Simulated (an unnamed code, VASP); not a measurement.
Two plane-wave programs on La4TaO

INCAR

```
ALGO = Normal
EDIFF = 1E-6
ENCUT = 600
GGA = PE
GGA_COMPAT = False
ISIF = 2
ISMEAR = 0
ISPIN = 2
LASPH = True
LCHARG = False
LMAXMIX = 6
LORBIT = 11
LREAL = False
LWAVE = False
MAGMOM = 0 0 0 0 1 0
NBANDS = 44
NELM = 200
PREC = Accurate
SIGMA = 0.1
```

File KPOINTS:

```
k-points
0
Gamma
  3 3 4
```

The input POSCAR:

```
La4TaO
1.0
    6.6140631784      0.0000000000      0.0000000000
   -3.3070315892      5.7279467348      0.0000000000
    0.0000000000      0.0000000000      4.9508521259
La Ta O
4 1 1
Direct
    0.0000000000      0.0000000000      0.0000000000
    0.3485604172      0.1742802086      0.5000000000
    0.8257197914      0.1742802086      0.5000000000
    0.8257197914      0.6514395828      0.5000000000
    0.6666666667      0.3333333333      0.0000000000
    0.3333333333      0.6666666667      0.0000000000
```

Input for the unnamed code:

```yaml
crystal:
  lattice:
    - [6.6140631784, 0.0, 0.0]
    - [-3.3070315892, 5.7279467348, 0.0]
    - [0.0, 0.0, 4.9508521259]
  atoms:
    - { symbol: La, position: [0.0, 0.0, 0.0] }
    - { symbol: La, position: [0.3485604172, 0.1742802086, 0.5] }
    - { symbol: La, position: [0.8257197914, 0.1742802086, 0.5] }
    - { symbol: La, position: [0.8257197914, 0.6514395828, 0.5] }
    - { symbol: Ta, position: [0.6666666667, 0.3333333333, 0.0], spin: 1.0 }
    - { symbol: O, position: [0.3333333333, 0.6666666667, 0.0] }
basis:
  ecutwfc: 420
kpoints:
  mp_grid: { grid: [3, 3, 4] }
hamiltonian:
  xc: pbe
scf:
  occupations: { method: gaussian, width: 0.1 }
  lower_state_search: "off"
output:
  forces: true
  stress: true
  eigenvalues: true
  populations: true
magnetization:
  spin_polarized: true
```

Change from the starting cell: species swapped into the GdCo4Si type (P-6m2, No. 187).

Alike in both runs: task single point; functional PBE; k mesh 3 × 3 × 4; occupations gaussian, width 0.1 eV; collinear spin.

|  | VASP | unnamed code |
| --- | --- | --- |
| version | VASP 6.6.1 | unnamed code |
| potentials or method | VASP PAW PBE potentials, release 64 (La, Ta_pv, O) | scalar-relativistic, plane waves, PAW |
| plane-wave cutoff (eV) | 600 | 420 |
| valence electrons in the cell | 61 | 63 |

|  | VASP | unnamed code | unnamed code less VASP |
| --- | --- | --- | --- |
| gap on the k mesh at the Fermi level (eV) | none | none | - |
| pressure (GPa) | 0.0 | 0.0 | +0.01 |
| traceless stress, the component that is largest in VASP (GPa) | -0.05 | -0.07 | -0.014 |
| rms of the force components (eV/Å) | 0.007 | 0.006 | -0.0006 |
| net moment per atom (μB) | 0.00 | 0.00 | -0.001 |

Atom by atom the forces differ by 0.001 eV/Å (rms over components). A gap of «none» marks a metal or a gap that the smearing closes. With one functional, cell and mesh, what is left measures potentials, basis and numerics. VASP's potentials hold 61 valence electrons a cell and the unnamed code's 63, so a difference there can come from the potentials and not from the codes. The unnamed code's warnings: seeded moment not kept.

The k mesh is coarse, so the values compare programs but aren't converged. Spin-orbit coupling is off throughout.

How long it took:

|  | unnamed code | VASP |
| --- | --- | --- |
| wall time | 36 s | not given |
| run on | 1 thread | 1 core |
| processor | Arm Neoverse V2 | virtual AMD Turin |
| launch command | `dft run input.yaml --threads 1 --pin off --max-ram 2560MiB --backend cpu --events-out ev --progress --plain --runs-dir out` | `mpirun -np 1 vasp_std > vasp.out` |

Each run was timed once on a host shared with other jobs, which can slow it. A time includes anything else that the run computed. The unnamed code was a development build.
